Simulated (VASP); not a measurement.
# Nb (Fd-3m) in VASP: single point with PBE

Aim: the single point of Nb with PBE.

All numbers are computed with VASP 6.6.1; they aren't measurements. Logs are shortened: lines on timing, memory, paths and dates and some standing lists are left out, and cuts for length are marked.

## Step 1: The cell of the first run

It takes space group Fd-3m (No. 227, cubic). Conventional cell: a = 4.945 Å, b = 4.945 Å, c = 4.945 Å, α = 90.00°, β = 90.00°, γ = 90.00°. Within 2.8 Å of Nb (site symmetry -43m) lie 4 Nb at 2.14 Å.

This isn't the form of Nb at room conditions, which is bcc.

## Step 2: Single point, PBE

INCAR

```
SYSTEM = Nb
PREC = Accurate
ENCUT = 500
EDIFF = 1E-6
ISMEAR = -1
SIGMA = 0.1
LREAL = .False.
LASPH = .True.
NELM = 120
ALGO = Normal
ISIF = 2
LWAVE = .False.
LCHARG = .False.
GGA = PE
NBANDS = 20
GGA_COMPAT = .False.
```

KPOINTS

```
Automatic mesh
0
Gamma
  13 13 13
  0 0 0
```

POSCAR

```
Nb
1.0
    0.0000000000      2.4723540569      2.4723540569
    2.4723540569      0.0000000000      2.4723540569
    2.4723540569      2.4723540569      0.0000000000
Nb
2
Direct
   -0.1250000000     -0.1250000000     -0.1250000000
    0.1250000000      0.1250000000      0.1250000000
```

Potentials or basis: VASP PAW PBE potentials, release 64 (Nb_sv).

Command:

```
$ cat potpaw_PBE.64/Nb_sv/POTCAR > POTCAR
$ mpirun -np 1 vasp_std > vasp.out
```

OUTCAR:

```text
SYSTEM = Nb
   PREC = Accurate
   ENCUT = 500
   EDIFF = 1E-6
   ISMEAR = -1
   LREAL = .False.
   LASPH = .True.
   NELM = 120
   ISIF = 2
   GGA = PE

 ion  position               nearest neighbor table
   1  0.875  0.875  0.875-   2 2.14   2 2.14   2 2.14   2 2.14
   2  0.125  0.125  0.125-   1 2.14   1 2.14   1 2.14   1 2.14

  LATTYP: Found a face centered cubic cell.
 ALAT       =     4.9447081138

  Lattice vectors:

 A1 = (   0.0000000000,   2.4723540569,   2.4723540569)
 A2 = (   2.4723540569,   0.0000000000,   2.4723540569)
 A3 = (   2.4723540569,   2.4723540569,   0.0000000000)

Analysis of symmetry for initial positions (statically):
=====================================================================
 Subroutine PRICEL returns:
 Original cell was already a primitive cell.

 Routine SETGRP: Setting up the symmetry group for a
 face centered cubic supercell.

 Subroutine GETGRP returns: Found 48 space group operations
 (whereof 12 operations were pure point group operations)
 out of a pool of 48 trial point group operations.

The static configuration has the point symmetry D_3d.
 The point group associated with its full space group is O_h .

Analysis of symmetry for dynamics (positions and initial velocities):
=====================================================================
 Subroutine PRICEL returns:
 Original cell was already a primitive cell.

 Routine SETGRP: Setting up the symmetry group for a
 face centered cubic supercell.

 Subroutine GETGRP returns: Found 48 space group operations
 (whereof 12 operations were pure point group operations)
 out of a pool of 48 trial point group operations.

The dynamic configuration has the point symmetry D_3d.
 The point group associated with its full space group is O_h .

 Subroutine INISYM returns: Found 48 space group operations
 (whereof 12 operations are pure point group operations),
 and found     1 'primitive' translations

----------------------------------------------------------------------------------------

                                     Primitive cell

  volume of cell :      30.2247

  direct lattice vectors                    reciprocal lattice vectors
     0.000000000  2.472354057  2.472354057    -0.202236406  0.202236406  0.202236406
     2.472354057  0.000000000  2.472354057     0.202236406 -0.202236406  0.202236406
     2.472354057  2.472354057  0.000000000     0.202236406  0.202236406 -0.202236406
[... 80 lines left out ...]
   LSORBIT =      F    spin-orbit coupling
   LASPH  =      T    aspherical Exc in radial PAW
   ENCUT  =  500.0 eV  36.75 Ry    6.06 a.u.   6.37  6.37  6.37*2*pi/ulx,y,z
   NELM   =    120;   NELMIN=  2; NELMDL= -5     # of ELM steps
   EDIFF  = 0.1E-05   stopping-criterion for ELM
   LREAL  =      F    real-space projection
   EDIFFG = 0.1E-04   stopping-criterion for IOM
   NSW    =      0    number of steps for IOM
   IBRION =     -1    ionic relax: 0-MD 1-quasi-New 2-CG
   NFREE  =      0    steps in history (QN), initial steepest desc. (CG)
   ISIF   =      2    stress and relaxation
   ISYM   =      2    0-nonsym 1-usesym 2-fastsym
   POTIM  = 0.5000    time-step for ionic-motion
   TEBEG  =    0.0;   TEEND  =   0.0 temperature during run
   PSTRESS=    0.0 pullay stress
   NELECT =      26.0000    total number of electrons
   NUPDOWN=      -1.0000    fix difference up-down
   EMIN   =  10.00;   EMAX   =-10.00  energy-range for DOS
   EFERMI =   0.00;   METHOD = LEGACY
   ISMEAR =    -1;   SIGMA  =   0.10  broadening in eV -4-tet -1-fermi 0-gaus
   EFERMI_NEDOS =   21; number of points for ismear=-14 and -15
   IALGO  =     38    algorithm
   IMIX   =      4    mixing-type and parameters
     AMIX     =   0.40;   BMIX     =  1.00
     AMIX_MAG =   1.60;   BMIX_MAG =  1.00
  volume/ion in A,a.u.               =      15.11       101.98
  Fermi-wavevector in a.u.,A,eV,Ry     =   1.556964  2.942236 32.982392  2.424137
  Thomas-Fermi vector in A             =   2.660683
   LORBIT       =      0    0 simple, 1 ext, 2 COOP (PROOUT), +10 PAW based schemes
   GGA     = PE    functional components
   LHFCALC =     F    Hartree Fock is set to
   AEXX    =    0.0000 exact exchange contribution
   IVDW    =     0    specifies the selected vdW correction
   LEPSILON=     F    determine dielectric tensor
   LRPA    =     F    only Hartree local field effects (RPA)
 non-spin polarized calculation
  energy-cutoff  :      500.00
  volume of cell :       30.22
 maximum number of plane-waves:       781
 NGX is ok and might be reduce to    28

 number of electron      26.0000001 magnetization

 Free energy of the ion-electron system (eV)
  ---------------------------------------------------
  ext. energy  EPLUGINS =         0.00000000
  ---------------------------------------------------
  free energy    TOTEN  =       -10.83900431 eV

  energy without entropy =      -10.76829090  energy(sigma->0) =      -10.80364760

 E-fermi :  14.1622     XC(G=0): -13.0028

 val. band max:       14.1555703307   @ k =  -0.3077   0.2308   0.0000
 cond. band min:      14.1658991122   @ k =  -0.4615   0.2308   0.0000
 fundamental gap:      0.0103287815
 Fermi energy:        14.1621553176

 k-point     1 :       0.0000    0.0000    0.0000
  band No.  band energies     occupation
      1     -42.0780      2.00000
      2     -38.6321      2.00000
      3     -18.6588      2.00000
      4     -18.6588      2.00000
      5     -18.6588      2.00000
      6     -15.2036      2.00000
[... 541 lines left out ...]
     19      21.7386      0.00000
     20      22.9886      0.00000

 [... further k-points ...]

------------------------ aborting loop because EDIFF is reached ----------------------------------------

  FORCE on cell =-STRESS in cart. coord.  units (eV):
  Direction    XX          YY          ZZ          XY          YZ          ZX
  --------------------------------------------------------------------------------------
  -------------------------------------------------------------------------------------
  Total       20.7626976     20.7626976     20.7626976      0.0000000     -0.0000000      0.0000000
  in kB     1100.6072576   1100.6072576   1100.6072576      0.0000000     -0.0000000      0.0000000
  external PRESSURE =    1100.6072576 kB  Pullay stress =       0.0000000 kB

 VOLUME and BASIS-vectors are now :
 -----------------------------------------------------------------------------
  energy-cutoff  :      500.00
  volume of cell :       30.22
      direct lattice vectors                 reciprocal lattice vectors
     0.000000000  2.472354057  2.472354057    -0.202236406  0.202236406  0.202236406
     2.472354057  0.000000000  2.472354057     0.202236406 -0.202236406  0.202236406
     2.472354057  2.472354057  0.000000000     0.202236406  0.202236406 -0.202236406

 POSITION                                       TOTAL-FORCE (eV/Angst)
 -----------------------------------------------------------------------------------
      4.32662      4.32662      4.32662        -0.000000      0.000000     -0.000000
      0.61809      0.61809      0.61809         0.000000     -0.000000      0.000000
 -----------------------------------------------------------------------------------
    total drift:                                0.000000     -0.000000     -0.000000

  FREE ENERGIE OF THE ION-ELECTRON SYSTEM (eV)
  ---------------------------------------------------
  free  energy   TOTEN  =       -10.8390043092 eV

  energy  without entropy=      -10.7682909001  energy(sigma->0) =      -10.80364760
```

OSZICAR:

```text
N       E                     dE             d eps       ncg     rms          rms(c)
DAV:   1     0.326121079411E+03    0.32612E+03   -0.14786E+04  3360   0.137E+03
DAV:   2     0.126802355429E+02   -0.31344E+03   -0.30443E+03  3540   0.552E+02
DAV:   3    -0.102044976384E+02   -0.22885E+02   -0.21780E+02  6620   0.112E+02
DAV:   4    -0.109264367910E+02   -0.72194E+00   -0.70367E+00  4776   0.183E+01
DAV:   5    -0.109497996319E+02   -0.23363E-01   -0.23292E-01  5304   0.320E+00    0.196E+01
DAV:   6    -0.108398298012E+02    0.10997E+00   -0.14170E-01  5884   0.238E+00    0.112E+01
DAV:   7    -0.108353849562E+02    0.44448E-02   -0.19319E-01  6340   0.289E+00    0.105E+00
DAV:   8    -0.108389641605E+02   -0.35792E-02   -0.15231E-02  3968   0.142E+00    0.147E-01
DAV:   9    -0.108389689873E+02   -0.48268E-05   -0.61214E-04  5560   0.219E-01    0.554E-02
DAV:  10    -0.108390010508E+02   -0.32063E-04   -0.83000E-05  5452   0.793E-02    0.931E-03
DAV:  11    -0.108390041119E+02   -0.30612E-05   -0.94714E-06  5072   0.306E-02    0.338E-03
DAV:  12    -0.108390043092E+02   -0.19730E-06   -0.86568E-07  2792   0.825E-03
   1 F= -.10839004E+02 E0= -.10803648E+02  d E =-.707134E-01
```

Run time: 52 s. Hardware: 1 thread of Intel Xeon 8481C, shared host; peak memory 0.18 GiB.

Results:

```yaml
Free_energy: -10.8390 eV
Pressure: 110.1 GPa
Band_gap_on_the_k_mesh: zero (bands 13 and 14 overlap by 2.68 eV)
```

Caveat: the cell stands under pressure.
